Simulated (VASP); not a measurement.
# GaBiSe2 (P4/mmm) in VASP: single point with PBE

Aim: the single point of GaBiSe2 with PBE.

All numbers are computed with VASP 6.6.1; they aren't measurements. Logs are shortened: lines on timing, memory, paths and dates and some standing lists are left out, and cuts for length are marked.

## 1. The cell of the first run

The structure is tetragonal, space group P4/mmm (No. 123). The conventional cell has a = 5.292 Å, b = 5.292 Å, c = 3.103 Å, α = 90.00°, β = 90.00°, γ = 90.00°. Within 3.5 Å of Ga (site symmetry 4/mmm) lie 4 Se at 2.65 Å and 2 Ga at 3.10 Å. Within 4.1 Å of Bi (site symmetry 4/mmm) lie 8 Se at 3.07 Å and 2 Bi at 3.10 Å and 8 Ga at 4.05 Å. Within 3.5 Å of Se (site symmetry mmm) lie 2 Ga at 2.65 Å and 4 Bi at 3.07 Å and 2 Se at 3.10 Å.

## 2. Single point, PBE

INCAR reads:

```
PREC = Accurate
ENCUT = 500
EDIFF = 1E-6
ISMEAR = 0
SIGMA = 0.1
LREAL = F
LASPH = T
NELM = 120
ALGO = Normal
ISIF = 2
LWAVE = F
LCHARG = F
GGA = PE
NBANDS = 28
GGA_COMPAT = F
```

KPOINTS reads:

```
Automatic mesh
0
Gamma
  4 4 6
```

POSCAR reads:

```
GaBiSe2
1.0
    5.2921607300      0.0000000000      0.0000000000
    0.0000000000      5.2921607300      0.0000000000
    0.0000000000      0.0000000000      3.1033136200
Ga Bi Se
1 1 2
Direct
    0.0000000000      0.0000000000      0.0000000000
    0.5000000000      0.5000000000      0.5000000000
    0.5000000000      0.0000000000      0.0000000000
    0.0000000000      0.5000000000      0.0000000000
```

Potentials or basis: VASP PAW PBE potentials, release 64 (Ga_d, Bi_d, Se).

Run with:

```bash
$ cat potpaw_PBE.64/Ga_d/POTCAR potpaw_PBE.64/Bi_d/POTCAR potpaw_PBE.64/Se/POTCAR > POTCAR
$ mpirun -np 1 vasp_std > vasp.out
```

OUTCAR:

```text
PREC = Accurate
   ENCUT = 500
   EDIFF = 1E-6
   ISMEAR = 0
   LREAL = F
   LASPH = T
   NELM = 120
   ISIF = 2
   GGA = PE

 ion  position               nearest neighbor table
   1  0.000  0.000  0.000-   3 2.65   4 2.65   4 2.65   3 2.65
   2  0.500  0.500  0.500-   3 3.07   4 3.07   3 3.07   4 3.07   3 3.07   3 3.07   4 3.07   4 3.07

   3  0.500  0.000  0.000-   1 2.65   1 2.65   2 3.07   2 3.07   2 3.07   2 3.07
   4  0.000  0.500  0.000-   1 2.65   1 2.65   2 3.07   2 3.07   2 3.07   2 3.07

  LATTYP: Found a simple tetragonal cell.
 ALAT       =     5.2921607300
 C/A-ratio  =     0.5863982177

  Lattice vectors:

 A1 = (   5.2921607300,   0.0000000000,   0.0000000000)
 A2 = (   0.0000000000,   5.2921607300,   0.0000000000)
 A3 = (   0.0000000000,   0.0000000000,   3.1033136200)

Analysis of symmetry for initial positions (statically):
=====================================================================
 Subroutine PRICEL returns:
 Original cell was already a primitive cell.

 Routine SETGRP: Setting up the symmetry group for a
 simple tetragonal supercell.

 Subroutine GETGRP returns: Found 16 space group operations
 (whereof 16 operations were pure point group operations)
 out of a pool of 16 trial point group operations.

The static configuration has the point symmetry D_4h.

Analysis of symmetry for dynamics (positions and initial velocities):
=====================================================================
 Subroutine PRICEL returns:
 Original cell was already a primitive cell.

 Routine SETGRP: Setting up the symmetry group for a
 simple tetragonal supercell.

 Subroutine GETGRP returns: Found 16 space group operations
 (whereof 16 operations were pure point group operations)
 out of a pool of 16 trial point group operations.

The dynamic configuration has the point symmetry D_4h.

 Subroutine INISYM returns: Found 16 space group operations
 (whereof 16 operations are pure point group operations),
 and found     1 'primitive' translations

----------------------------------------------------------------------------------------

                                     Primitive cell

  volume of cell :      86.9144

  direct lattice vectors                    reciprocal lattice vectors
     5.292160730  0.000000000  0.000000000     0.188958736  0.000000000  0.000000000
     0.000000000  5.292160730  0.000000000     0.000000000  0.188958736  0.000000000
     0.000000000  0.000000000  3.103313620     0.000000000  0.000000000  0.322236204

  length of vectors
     5.292160730  5.292160730  3.103313620     0.188958736  0.188958736  0.322236204

  position of ions in fractional coordinates (direct lattice)
     0.000000000  0.000000000  0.000000000
     0.500000000  0.500000000  0.500000000
     0.500000000  0.000000000  0.000000000
     0.000000000  0.500000000  0.000000000

  ion indices of the primitive-cell ions
   primitive index   ion index
                 1           1
                 2           2
                 3           3
                 4           4

----------------------------------------------------------------------------------------

 KPOINTS: Automatic mesh

Automatic generation of k-mesh.
 Grid dimensions read from file:
 generate k-points for:    4    4    6

 Generating k-lattice:

  Cartesian coordinates                     Fractional coordinates (reciprocal lattice)
     0.047239684  0.000000000  0.000000000     0.250000000  0.000000000  0.000000000
     0.000000000  0.047239684  0.000000000     0.000000000  0.250000000  0.000000000
     0.000000000  0.000000000  0.053706034     0.000000000  0.000000000  0.166666667

  Length of vectors
     0.047239684  0.047239684  0.053706034

  Shift w.r.t. Gamma in fractional coordinates (k-lattice)
     0.000000000  0.000000000  0.000000000

 Subroutine IBZKPT returns following result:
 ===========================================

 Found     24 irreducible k-points:

 Following reciprocal coordinates:
            Coordinates               Weight
  0.000000  0.000000  0.000000      1.000000
  0.250000  0.000000  0.000000      4.000000
  0.500000  0.000000  0.000000      2.000000
  0.250000  0.250000  0.000000      4.000000
  0.500000  0.250000  0.000000      4.000000
  0.500000  0.500000  0.000000      1.000000
[... 16 lines left out ...]
  0.500000  0.250000  0.500000      4.000000
  0.500000  0.500000  0.500000      1.000000
   k-points           NKPTS =     24   k-points in BZ     NKDIM =     24   number of bands    NBANDS=     28
   number of dos      NEDOS =    301   number of ions     NIONS =      4
   total plane-waves  NPLWV =  38400
   dimension x,y,z NGX =    40 NGY =   40 NGZ =   24
   dimension x,y,z NGXF=    80 NGYF=   80 NGZF=   48
   ions per type =               1   1   2
   NGX,Y,Z   is equivalent  to a cutoff of  12.57, 12.57, 12.86 a.u.
   NGXF,Y,Z  is equivalent  to a cutoff of  25.13, 25.13, 25.71 a.u.
 SYSTEM =  unknown system
   PREC   = accura    normal or accurate (medium, high low for compatibility)
   ISTART =      0    job   : 0-new  1-cont  2-samecut
   ICHARG =      2    charge: 1-file 2-atom 10-const
   ISPIN  =      1    spin polarized calculation?
   LNONCOLLINEAR =      F non collinear calculations
   LSORBIT =      F    spin-orbit coupling
   LASPH  =      T    aspherical Exc in radial PAW
   ENCUT  =  500.0 eV  36.75 Ry    6.06 a.u.   9.65  9.65  5.66*2*pi/ulx,y,z
   NELM   =    120;   NELMIN=  2; NELMDL= -5     # of ELM steps
   EDIFF  = 0.1E-05   stopping-criterion for ELM
   LREAL  =      F    real-space projection
   EDIFFG = 0.1E-04   stopping-criterion for IOM
   NSW    =      0    number of steps for IOM
   IBRION =     -1    ionic relax: 0-MD 1-quasi-New 2-CG
   NFREE  =      0    steps in history (QN), initial steepest desc. (CG)
   ISIF   =      2    stress and relaxation
   ISYM   =      2    0-nonsym 1-usesym 2-fastsym
   POTIM  = 0.5000    time-step for ionic-motion
   TEBEG  =    0.0;   TEEND  =   0.0 temperature during run
   PSTRESS=    0.0 pullay stress
   NELECT =      40.0000    total number of electrons
   NUPDOWN=      -1.0000    fix difference up-down
   EMIN   =  10.00;   EMAX   =-10.00  energy-range for DOS
   EFERMI =   0.00;   METHOD = LEGACY
   ISMEAR =     0;   SIGMA  =   0.10  broadening in eV -4-tet -1-fermi 0-gaus
   EFERMI_NEDOS =   21; number of points for ismear=-14 and -15
   IALGO  =     38    algorithm
   IMIX   =      4    mixing-type and parameters
     AMIX     =   0.40;   BMIX     =  1.00
     AMIX_MAG =   1.60;   BMIX_MAG =  1.00
  volume/ion in A,a.u.               =      21.73       146.63
  Fermi-wavevector in a.u.,A,eV,Ry     =   1.263953  2.388525 21.736357  1.597577
  Thomas-Fermi vector in A             =   2.397283
   LORBIT       =      0    0 simple, 1 ext, 2 COOP (PROOUT), +10 PAW based schemes
   GGA     = PE    functional components
   LHFCALC =     F    Hartree Fock is set to
   AEXX    =    0.0000 exact exchange contribution
   IVDW    =     0    specifies the selected vdW correction
   LEPSILON=     F    determine dielectric tensor
   LRPA    =     F    only Hartree local field effects (RPA)
 non-spin polarized calculation
 Gauss-broadening in eV      SIGMA  =   0.10
  energy-cutoff  :      500.00
  volume of cell :       86.91
 maximum number of plane-waves:      2239
 NGX is ok and might be reduce to    40

 number of electron      39.9999997 magnetization

 Free energy of the ion-electron system (eV)
  ---------------------------------------------------
  ext. energy  EPLUGINS =         0.00000000
  ---------------------------------------------------
  free energy    TOTEN  =       -13.60295146 eV

  energy without entropy =      -13.59008908  energy(sigma->0) =      -13.59652027

 E-fermi :   7.0629     XC(G=0): -10.6670

 val. band max:        7.0369717437   @ k =   0.5000   0.2500   0.3333
 cond. band min:       7.1025776200   @ k =   0.2500   0.2500   0.0000
 fundamental gap:      0.0656058763
 Fermi energy:         7.0628558079

 k-point     1 :       0.0000    0.0000    0.0000
  band No.  band energies     occupation
      1     -16.8516      2.00000
      2     -16.6293      2.00000
      3     -16.6101      2.00000
      4     -16.5217      2.00000
      5     -16.5217      2.00000
      6      -8.7593      2.00000
[... 20 lines left out ...]
     27      14.9641      0.00000
     28      15.4682      0.00000

 k-point     2 :       0.2500    0.0000    0.0000
  band No.  band energies     occupation
      1     -16.8514      2.00000
      2     -16.6264      2.00000
      3     -16.6104      2.00000
      4     -16.5220      2.00000
      5     -16.5216      2.00000
      6      -8.5151      2.00000
[... 20 lines left out ...]
     27      14.8540      0.00000
     28      15.1399      0.00000

 k-point     3 :       0.5000    0.0000    0.0000
  band No.  band energies     occupation
      1     -16.8512      2.00000
      2     -16.6236      2.00000
      3     -16.6107      2.00000
      4     -16.5225      2.00000
      5     -16.5217      2.00000
      6      -8.0772      2.00000
[... 20 lines left out ...]
     27      13.9937      0.00000
     28      14.9249      0.00000

 k-point     4 :       0.2500    0.2500    0.0000
  band No.  band energies     occupation
      1     -16.8512      2.00000
      2     -16.6236      2.00000
      3     -16.6108      2.00000
      4     -16.5220      2.00000
      5     -16.5220      2.00000
      6      -8.2759      2.00000
[... 578 lines left out ...]
     27      13.3602      0.00000
     28      13.4807      0.00000

 k-point    23 :       0.5000    0.2500    0.5000
  band No.  band energies     occupation
      1     -16.6889      2.00000
      2     -16.6864      2.00000
      3     -16.5963      2.00000
      4     -16.5936      2.00000
      5     -16.4023      2.00000
      6      -7.8533      2.00000
[... 20 lines left out ...]
     27      13.1485      0.00000
     28      14.2468      0.00000

 k-point    24 :       0.5000    0.5000    0.5000
  band No.  band energies     occupation
      1     -16.6888      2.00000
      2     -16.6888      2.00000
      3     -16.5950      2.00000
      4     -16.5938      2.00000
      5     -16.4018      2.00000
      6      -7.8174      2.00000
[... 20 lines left out ...]
     27      13.4375      0.00000
     28      13.4375      0.00000

------------------------ aborting loop because EDIFF is reached ----------------------------------------

  FORCE on cell =-STRESS in cart. coord.  units (eV):
  Direction    XX          YY          ZZ          XY          YZ          ZX
  --------------------------------------------------------------------------------------
  -------------------------------------------------------------------------------------
  Total        4.5888161      4.5888161      5.2315753      0.0000000      0.0000000      0.0000000
  in kB       84.5900950     84.5900950     96.4386995      0.0000000      0.0000000      0.0000000
  external PRESSURE =      88.5396299 kB  Pullay stress =       0.0000000 kB

 VOLUME and BASIS-vectors are now :
 -----------------------------------------------------------------------------
  energy-cutoff  :      500.00
  volume of cell :       86.91
      direct lattice vectors                 reciprocal lattice vectors
     5.292160730  0.000000000  0.000000000     0.188958736  0.000000000  0.000000000
     0.000000000  5.292160730  0.000000000     0.000000000  0.188958736  0.000000000
     0.000000000  0.000000000  3.103313620     0.000000000  0.000000000  0.322236204

 POSITION                                       TOTAL-FORCE (eV/Angst)
 -----------------------------------------------------------------------------------
      0.00000      0.00000      0.00000         0.000000      0.000000      0.000000
      2.64608      2.64608      1.55166         0.000000      0.000000      0.000000
      2.64608      0.00000      0.00000         0.000000      0.000000      0.000000
      0.00000      2.64608      0.00000         0.000000      0.000000      0.000000
 -----------------------------------------------------------------------------------
    total drift:                               -0.000000      0.000000     -0.000000

  FREE ENERGIE OF THE ION-ELECTRON SYSTEM (eV)
  ---------------------------------------------------
  free  energy   TOTEN  =       -13.6029514596 eV

  energy  without entropy=      -13.5900890800  energy(sigma->0) =      -13.59652027
```

It took 33 s on 1 thread of Intel Xeon (Emerald Rapids), shared host; peak memory 0.22 GiB.

What came out:

```yaml
Free_energy: -13.6030 eV
Pressure: 8.9 GPa
Band_gap_on_the_k_mesh: zero (bands 20 and 21 overlap by 2.77 eV)
```

Stress tensor (GPa, compression positive):
```
8.46 0.00 0.00
0.00 8.46 0.00
0.00 0.00 9.64
```

Caveat: the cell stands under pressure; spin-orbit coupling is left out, which moves the levels of the heavy elements.

The gap in the log of VASP goes by the Fermi energy; the results here count the filled bands.